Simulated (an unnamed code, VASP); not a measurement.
# In2SbAs: VASP beside the unnamed code

```
As In Sb
1.0
     4.48622    0.00000    0.00000
     0.00000    4.48622    0.00000
     0.00000    0.00000   12.63760
As In Sb
2 4 2
Direct
  0.50000 0.00000 0.11593
  0.00000 0.50000 0.88407
  0.50000 0.50000 0.00000
  0.00000 0.00000 0.76768
  0.50000 0.50000 0.50000
  0.00000 0.00000 0.23232
  0.50000 0.00000 0.63367
  0.00000 0.50000 0.36633
```

Alike in both runs: task single point; functional PBE; k mesh 6 × 6 × 2; occupations fermi-dirac, width 0.02 eV; no spin polarisation.

```csv
,VASP,unnamed code
version,VASP 6.6.1,unnamed code
potentials or method,"VASP PAW PBE potentials, release 64 (As, In_d, Sb)","plane waves, PAW"
plane-wave cutoff (eV),500,420
valence electrons in the cell,72,112
```

|  | VASP | unnamed code | unnamed code less VASP |
| --- | --- | --- | --- |
| pressure (GPa) | 1.7 | 1.7 | -0.02 |
| rms of the force components (eV/Å) | 0.004 | 0.003 | -0.0007 |

With one functional, cell and mesh, what is left measures potentials, basis and numerics. VASP's potentials hold 72 valence electrons a cell and the unnamed code's 112, so a difference there can come from the potentials and not from the codes.

Neither program's run includes spin-orbit coupling.

Time and hardware:

- unnamed code: 29 s of wall time on 4 threads of an Arm Neoverse V1, started by `dft run input.yaml --threads 4 --pin off --max-ram 6451MiB --backend cpu --events-out ev --progress --plain --runs-dir out`.

Each time is that of a single run on a host shared with other jobs, which can slow it. A run may also have computed things that aren't shown. The unnamed code was a development build.
